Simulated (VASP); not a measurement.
Input of a VASP 6.6.1 run:

Contents of INCAR:

```
SYSTEM = MgSe
PREC     = Accurate       ! precision mode
ENCUT    = 600            ! plane-wave cutoff, eV
EDIFF    = 1E-6           ! SCF threshold, eV
ISMEAR   = 0              ! smearing method
SIGMA    = 0.1            ! smearing width, eV
LREAL    = .FALSE.        ! projectors in reciprocal space
LASPH    = .TRUE.         ! aspherical terms in the spheres
NELM     = 120            ! most SCF steps
ALGO     = Normal         ! electronic algorithm
ISIF     = 2              ! what is computed and relaxed
LWAVE    = .FALSE.        ! write WAVECAR
LCHARG   = .FALSE.        ! write CHGCAR
GGA      = PS             ! functional
NBANDS   = 11             ! bands
GGA_COMPAT= .FALSE.
```

File KPOINTS:

```
Automatic mesh
0
G
  6 6 6
  0 0 0
```

File POSCAR:

```
MgSe
1.0
    0.0000000000      2.9689276900      2.9689276900
    2.9689276900      0.0000000000      2.9689276900
    2.9689276900      2.9689276900      0.0000000000
Mg Se
1 1
Direct
    0.0000000000      0.0000000000      0.0000000000
    0.2500000000      0.2500000000      0.2500000000
```

Potentials or basis: VASP PAW PBE potentials, release 64 (Mg, Se).

Launch:

```bash
$ cat potpaw_PBE.64/Mg/POTCAR potpaw_PBE.64/Se/POTCAR > POTCAR
$ mpirun -np 1 vasp_std > vasp.out
```

Question: What does it give for the band gap on the k mesh?

Answer: 2.52 eV, direct.

Question: Estimate the pressure.

Answer: 0.0 GPa.

Caveat: the PAW data sets were made with another functional, which shifts forces and pressure a little.

The PBEsol single point behind this (2 atoms in its input) took 9.5 s on one MPI rank of AMD EPYC 9R45 (Zen 5). The host was shared with other jobs, which can slow a run.
